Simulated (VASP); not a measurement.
# NaF (Fm-3m) in VASP: further runs

NaF is run at these levels: PBEsol; tasks: single point.

All numbers are computed with VASP 6.6.1; they aren't measurements. Logs are shortened: lines on timing, memory, paths and dates and some standing lists are left out, and cuts for length are marked.

**1. The cell of the first run**

Symmetry: Fm-3m, No. 225, cubic system. The conventional cell has a = 5.281 Å, b = 5.281 Å, c = 5.281 Å, α = 90.00°, β = 90.00°, γ = 90.00°. Within 3.5 Å of Na (site symmetry m-3m) lie 6 F at 2.64 Å. Within 3.5 Å of F (site symmetry m-3m) lie 6 Na at 2.64 Å.

**2. Single point, PBEsol**

Input file INCAR:

```
PREC = Accurate
ENCUT = 600
EDIFF = 1E-6
ISMEAR = 0
SIGMA = 0.1
LREAL = False
LASPH = True
NELM = 120
ALGO = Normal
ISIF = 2
LWAVE = False
LCHARG = False
GGA = PS
NBANDS = 14
GGA_COMPAT = False
```

Input file KPOINTS:

```
Automatic mesh
0
Gamma
  6 6 6
```

Input file POSCAR:

```
NaF
1.0
    0.0000000000      2.6403782985      2.6403782985
    2.6403782985      0.0000000000      2.6403782985
    2.6403782985      2.6403782985      0.0000000000
Na F
1 1
Direct
    0.0000000000      0.0000000000      0.0000000000
    0.5000000000      0.5000000000      0.5000000000
```

Potentials or basis: VASP PAW PBE potentials, release 64 (Na_pv, F).

Launch:

```sh
> cat potpaw_PBE.64/Na_pv/POTCAR potpaw_PBE.64/F/POTCAR > POTCAR
> mpirun -np 1 vasp_std > vasp.out
```

OUTCAR:

```text
PREC = Accurate
   ENCUT = 600
   EDIFF = 1E-6
   ISMEAR = 0
   LREAL = False
   LASPH = True
   NELM = 120
   ISIF = 2
   GGA = PS

 ion  position               nearest neighbor table
   1  0.000  0.000  0.000-
   2  0.500  0.500  0.500-

  LATTYP: Found a face centered cubic cell.
 ALAT       =     5.2807565970

  Lattice vectors:

 A1 = (   0.0000000000,   2.6403782985,   2.6403782985)
 A2 = (   2.6403782985,   0.0000000000,   2.6403782985)
 A3 = (   2.6403782985,   2.6403782985,   0.0000000000)

Analysis of symmetry for initial positions (statically):
=====================================================================
 Subroutine PRICEL returns:
 Original cell was already a primitive cell.

 Routine SETGRP: Setting up the symmetry group for a
 face centered cubic supercell.

 Subroutine GETGRP returns: Found 48 space group operations
 (whereof 48 operations were pure point group operations)
 out of a pool of 48 trial point group operations.

The static configuration has the point symmetry O_h .

Analysis of symmetry for dynamics (positions and initial velocities):
=====================================================================
 Subroutine PRICEL returns:
 Original cell was already a primitive cell.

 Routine SETGRP: Setting up the symmetry group for a
 face centered cubic supercell.

 Subroutine GETGRP returns: Found 48 space group operations
 (whereof 48 operations were pure point group operations)
 out of a pool of 48 trial point group operations.

The dynamic configuration has the point symmetry O_h .

 Subroutine INISYM returns: Found 48 space group operations
 (whereof 48 operations are pure point group operations),
 and found     1 'primitive' translations

----------------------------------------------------------------------------------------

                                     Primitive cell

  volume of cell :      36.8153

  direct lattice vectors                    reciprocal lattice vectors
     0.000000000  2.640378298  2.640378298    -0.189366804  0.189366804  0.189366804
     2.640378298  0.000000000  2.640378298     0.189366804 -0.189366804  0.189366804
     2.640378298  2.640378298  0.000000000     0.189366804  0.189366804 -0.189366804

  length of vectors
     3.734058800  3.734058800  3.734058800     0.327992926  0.327992926  0.327992926

  position of ions in fractional coordinates (direct lattice)
     0.000000000  0.000000000  0.000000000
     0.500000000  0.500000000  0.500000000

  ion indices of the primitive-cell ions
   primitive index   ion index
                 1           1
                 2           2

----------------------------------------------------------------------------------------

 KPOINTS: Automatic mesh

Automatic generation of k-mesh.
 Grid dimensions read from file:
 generate k-points for:    6    6    6

 Generating k-lattice:

  Cartesian coordinates                     Fractional coordinates (reciprocal lattice)
    -0.031561134  0.031561134  0.031561134     0.166666667  0.000000000  0.000000000
     0.031561134 -0.031561134  0.031561134     0.000000000  0.166666667  0.000000000
     0.031561134  0.031561134 -0.031561134     0.000000000  0.000000000  0.166666667

  Length of vectors
     0.054665488  0.054665488  0.054665488

  Shift w.r.t. Gamma in fractional coordinates (k-lattice)
     0.000000000  0.000000000  0.000000000

 Subroutine IBZKPT returns following result:
 ===========================================

 Found     16 irreducible k-points:

 Following reciprocal coordinates:
            Coordinates               Weight
  0.000000  0.000000  0.000000      1.000000
  0.166667  0.000000  0.000000      8.000000
  0.333333  0.000000  0.000000      8.000000
  0.500000  0.000000  0.000000      4.000000
  0.166667  0.166667  0.000000      6.000000
  0.333333  0.166667  0.000000     24.000000
[... 8 lines left out ...]
 -0.333333  0.333333  0.166667     24.000000
 -0.333333  0.500000  0.166667     12.000000
   k-points           NKPTS =     16   k-points in BZ     NKDIM =     16   number of bands    NBANDS=     14
   number of dos      NEDOS =    301   number of ions     NIONS =      2
   total plane-waves  NPLWV =  27000
   dimension x,y,z NGX =    30 NGY =   30 NGZ =   30
   dimension x,y,z NGXF=    60 NGYF=   60 NGZF=   60
   ions per type =               1   1
   NGX,Y,Z   is equivalent  to a cutoff of  13.36, 13.36, 13.36 a.u.
   NGXF,Y,Z  is equivalent  to a cutoff of  26.71, 26.71, 26.71 a.u.
 SYSTEM =  unknown system
   PREC   = accura    normal or accurate (medium, high low for compatibility)
   ISTART =      0    job   : 0-new  1-cont  2-samecut
   ICHARG =      2    charge: 1-file 2-atom 10-const
   ISPIN  =      1    spin polarized calculation?
   LNONCOLLINEAR =      F non collinear calculations
   LSORBIT =      F    spin-orbit coupling
   LASPH  =      T    aspherical Exc in radial PAW
   ENCUT  =  600.0 eV  44.10 Ry    6.64 a.u.   7.46  7.46  7.46*2*pi/ulx,y,z
   NELM   =    120;   NELMIN=  2; NELMDL= -5     # of ELM steps
   EDIFF  = 0.1E-05   stopping-criterion for ELM
   LREAL  =      F    real-space projection
   EDIFFG = 0.1E-04   stopping-criterion for IOM
   NSW    =      0    number of steps for IOM
   IBRION =     -1    ionic relax: 0-MD 1-quasi-New 2-CG
   NFREE  =      0    steps in history (QN), initial steepest desc. (CG)
   ISIF   =      2    stress and relaxation
   ISYM   =      2    0-nonsym 1-usesym 2-fastsym
   POTIM  = 0.5000    time-step for ionic-motion
   TEBEG  =    0.0;   TEEND  =   0.0 temperature during run
   PSTRESS=    0.0 pullay stress
   NELECT =      14.0000    total number of electrons
   NUPDOWN=      -1.0000    fix difference up-down
   EMIN   =  10.00;   EMAX   =-10.00  energy-range for DOS
   EFERMI =   0.00;   METHOD = LEGACY
   ISMEAR =     0;   SIGMA  =   0.10  broadening in eV -4-tet -1-fermi 0-gaus
   EFERMI_NEDOS =   21; number of points for ismear=-14 and -15
   IALGO  =     38    algorithm
   IMIX   =      4    mixing-type and parameters
     AMIX     =   0.40;   BMIX     =  1.00
     AMIX_MAG =   1.60;   BMIX_MAG =  1.00
  volume/ion in A,a.u.               =      18.41       124.22
  Fermi-wavevector in a.u.,A,eV,Ry     =   1.186064  2.241335 19.139957  1.406747
  Thomas-Fermi vector in A             =   2.322244
   LORBIT       =      0    0 simple, 1 ext, 2 COOP (PROOUT), +10 PAW based schemes
   GGA     = PS    functional components
   LHFCALC =     F    Hartree Fock is set to
   AEXX    =    0.0000 exact exchange contribution
   IVDW    =     0    specifies the selected vdW correction
   LEPSILON=     F    determine dielectric tensor
   LRPA    =     F    only Hartree local field effects (RPA)
 non-spin polarized calculation
 Gauss-broadening in eV      SIGMA  =   0.10
  energy-cutoff  :      600.00
  volume of cell :       36.82
 maximum number of plane-waves:      1247
 NGX is ok and might be reduce to    30
   NGX = 15   NGY = 15   NGZ = 15

 number of electron      14.0000014 magnetization

 Free energy of the ion-electron system (eV)
  ---------------------------------------------------
  ext. energy  EPLUGINS =         0.00000000
  ---------------------------------------------------
  free energy    TOTEN  =        -8.35712533 eV

  energy without entropy =       -8.35712533  energy(sigma->0) =       -8.35712533

 E-fermi :  -2.8631     XC(G=0):  -7.5315

 val. band max:       -3.3743574898   @ k =   0.0000   0.0000   0.0000
 cond. band min:       1.1929114772   @ k =   0.0000   0.0000   0.0000
 fundamental gap:      4.5672689669
 Fermi energy:        -2.8630983156

 k-point     1 :       0.0000    0.0000    0.0000
  band No.  band energies     occupation
      1     -23.4844      2.00000
      2     -23.4844      2.00000
      3     -23.4844      2.00000
      4     -21.9605      2.00000
      5      -3.3744      2.00000
      6      -3.3744      2.00000
      7      -3.3744      2.00000
      8       1.1929      0.00000
      9      12.7757      0.00000
     10      12.7757      0.00000
     11      12.7757      0.00000
     12      14.7726      0.00000
     13      16.7319      0.00000
     14      16.7319      0.00000

 k-point     2 :       0.1667    0.0000    0.0000
  band No.  band energies     occupation
      1     -23.5076      2.00000
      2     -23.4854      2.00000
      3     -23.4854      2.00000
      4     -21.9259      2.00000
      5      -3.6616      2.00000
      6      -3.4042      2.00000
      7      -3.4042      2.00000
      8       1.8892      0.00000
      9      10.4735      0.00000
     10      12.8910      0.00000
     11      12.8910      0.00000
     12      15.5243      0.00000
     13      15.5243      0.00000
     14      15.7888      0.00000

 k-point     3 :       0.3333    0.0000    0.0000
  band No.  band energies     occupation
      1     -23.5510      2.00000
      2     -23.4874      2.00000
      3     -23.4874      2.00000
      4     -21.8596      2.00000
      5      -4.1147      2.00000
      6      -3.4631      2.00000
      7      -3.4631      2.00000
      8       3.5120      0.00000
      9       7.9257      0.00000
     10      12.8761      0.00000
     11      12.8761      0.00000
     12      15.1072      0.00000
     13      15.1072      0.00000
     14      15.3417      0.00000
[... 188 lines left out ...]
 k-point    15 :      -0.3333    0.3333    0.1667
  band No.  band energies     occupation
      1     -23.5357      2.00000
      2     -23.5029      2.00000
      3     -23.4962      2.00000
      4     -21.8469      2.00000
      5      -4.0412      2.00000
      6      -3.7989      2.00000
      7      -3.5976      2.00000
      8       6.5095      0.00000
      9       6.6737      0.00000
     10       9.1364      0.00000
     11      10.6377      0.00000
     12      14.9827      0.00000
     13      15.4995      0.00000
     14      18.9341      0.00000

 k-point    16 :      -0.3333    0.5000    0.1667
  band No.  band energies     occupation
      1     -23.5128      2.00000
      2     -23.5105      2.00000
      3     -23.5027      2.00000
      4     -21.8593      2.00000
      5      -4.0224      2.00000
      6      -3.7599      2.00000
      7      -3.6743      2.00000
      8       7.0374      0.00000
      9       7.5673      0.00000
     10       7.6803      0.00000
     11      10.1753      0.00000
     12      13.7530      0.00000
     13      16.9897      0.00000
     14      17.9254      0.00000

------------------------ aborting loop because EDIFF is reached ----------------------------------------

  FORCE on cell =-STRESS in cart. coord.  units (eV):
  Direction    XX          YY          ZZ          XY          YZ          ZX
  --------------------------------------------------------------------------------------
  -------------------------------------------------------------------------------------
  Total       -1.8398692     -1.8398692     -1.8398692     -0.0000000      0.0000000     -0.0000000
  in kB      -80.0698607    -80.0698607    -80.0698607     -0.0000000      0.0000000     -0.0000000
  external PRESSURE =     -80.0698607 kB  Pullay stress =       0.0000000 kB

 VOLUME and BASIS-vectors are now :
 -----------------------------------------------------------------------------
  energy-cutoff  :      600.00
  volume of cell :       36.82
      direct lattice vectors                 reciprocal lattice vectors
     0.000000000  2.640378298  2.640378298    -0.189366804  0.189366804  0.189366804
     2.640378298  0.000000000  2.640378298     0.189366804 -0.189366804  0.189366804
     2.640378298  2.640378298  0.000000000     0.189366804  0.189366804 -0.189366804

 POSITION                                       TOTAL-FORCE (eV/Angst)
 -----------------------------------------------------------------------------------
      0.00000      0.00000      0.00000         0.000000      0.000000      0.000000
      2.64038      2.64038      2.64038        -0.000000     -0.000000     -0.000000
 -----------------------------------------------------------------------------------
    total drift:                                0.000000      0.000000      0.000000

  FREE ENERGIE OF THE ION-ELECTRON SYSTEM (eV)
  ---------------------------------------------------
  free  energy   TOTEN  =        -8.3571253274 eV

  energy  without entropy=       -8.3571253274  energy(sigma->0) =       -8.35712533
```

Run time: 19 s. Hardware: 1 thread of Intel Xeon 8259CL, shared host; peak memory 0.16 GiB.

Results:

| Property | Result |
| --- | --- |
| Free energy | -8.3571 eV |
| Pressure | -8.0 GPa |
| Band gap on the k mesh | 4.57 eV |

Caveat: the cell stands under tension; the PAW data sets were made with another functional, which shifts forces and pressure a little.

**3. Single point, PBEsol**

This run uses another cell than the first one, of 12.40 Å³/atom.

Input file INCAR:

```
SYSTEM = NaF
ALGO     = Normal         ! electronic algorithm
EDIFF    = 1E-6           ! SCF threshold, eV
ENCUT    = 600            ! plane-wave cutoff, eV
GGA      = PS             ! functional
GGA_COMPAT= .FALSE.      
ISIF     = 2              ! what is computed and relaxed
ISMEAR   = 0              ! smearing method
LASPH    = .TRUE.         ! aspherical terms in the spheres
LCHARG   = .TRUE.         ! write CHGCAR
LELF     = .TRUE.         ! ELF
LREAL    = .FALSE.        ! projectors in reciprocal space
LVHAR    = .TRUE.       
LWAVE    = .FALSE.        ! write WAVECAR
NBANDS   = 14             ! bands
NELM     = 120            ! most SCF steps
PREC     = Accurate       ! precision mode
SIGMA    = 0.02           ! smearing width, eV
```

Input file KPOINTS:

```
k-points
0
G
  8 8 8
  0 0 0
```

Input file POSCAR:

```
NaF
1.0
    0.0000000000      2.3147058277      2.3147058277
    2.3147058277      0.0000000000      2.3147058277
    2.3147058277      2.3147058277      0.0000000000
Na F
1 1
Direct
    0.0000000000      0.0000000000      0.0000000000
    0.5000000000      0.5000000000      0.5000000000
```

Potentials or basis: VASP PAW PBE potentials, release 64 (Na_pv, F).

Launch:

```sh
> cat potpaw_PBE.64/Na_pv/POTCAR potpaw_PBE.64/F/POTCAR > POTCAR
> mpirun -np 1 vasp_std > vasp.out
```

Run time: 25 s. Hardware: 1 thread of Intel Xeon 8259CL, shared host; peak memory 0.15 GiB.

It converged, with:

```
Free energy            : -8.7705 eV
Pressure               : -0.2 GPa
Band gap on the k mesh : 6.18 eV
```

Levels at points of the mesh, in eV from the valence-band top:
```csv
k point,band 4,band 5,band 6,band 7,band 8,band 9,band 10,band 11
"(0.00, 0.00, 0.00)",-18.76,0.00,0.00,0.00,6.18,18.87,18.87,18.87
"(0.50, 0.00, 0.00)",-18.01,-1.62,-0.26,-0.26,10.62,12.36,20.01,20.01
"(0.50, 0.50, 0.00)",-18.80,-1.30,-0.41,-0.41,13.00,13.11,13.56,19.68
```

Caveat: the PAW data sets were made with another functional, which shifts forces and pressure a little.

**4. Single point, PBEsol**

This run uses another cell than the first one, of 12.40 Å³/atom.

Input file INCAR:

```
ALGO     = Normal         # electronic algorithm
EDIFF    = 1E-6           # SCF threshold, eV
ENCUT    = 600            # plane-wave cutoff, eV
GGA      = PS             # functional
GGA_COMPAT= False        
ISIF     = 2              # what is computed and relaxed
ISMEAR   = 0              # smearing method
LASPH    = True           # aspherical terms in the spheres
LCHARG   = False          # write CHGCAR
LREAL    = False          # projectors in reciprocal space
LWAVE    = False          # write WAVECAR
NBANDS   = 14             # bands
NELM     = 120            # most SCF steps
PREC     = Accurate       # precision mode
SIGMA    = 0.02           # smearing width, eV
```

Input file KPOINTS:

```
k-points
0
Gamma
  8 8 8
```

POSCAR is that of step 3.

Launch:

```sh
> cat potpaw_PBE.64/Na_pv/POTCAR potpaw_PBE.64/F/POTCAR > POTCAR
> mpirun -np 1 vasp_std > vasp.out
```

It took 19 s on 1 thread of Intel Xeon 8259CL, shared host; peak memory 0.15 GiB.

Results (log left out):

| Quantity | Value |
| --- | --- |
| Free energy | -8.7705 eV |
| Pressure | -0.2 GPa |
| Band gap on the k mesh | 6.18 eV |

Levels at points of the mesh, in eV from the valence-band top:
```
           k point  band 4  band 5  band 6  band 7  band 8  band 9  band 10  band 11
(0.00, 0.00, 0.00)  -18.76    0.00    0.00    0.00    6.18   18.87    18.87    18.87
(0.50, 0.00, 0.00)  -18.01   -1.62   -0.26   -0.26   10.62   12.36    20.01    20.01
(0.50, 0.50, 0.00)  -18.80   -1.30   -0.41   -0.41   13.00   13.11    13.56    19.68
```

Caveat: the PAW data sets were made with another functional, which shifts forces and pressure a little.
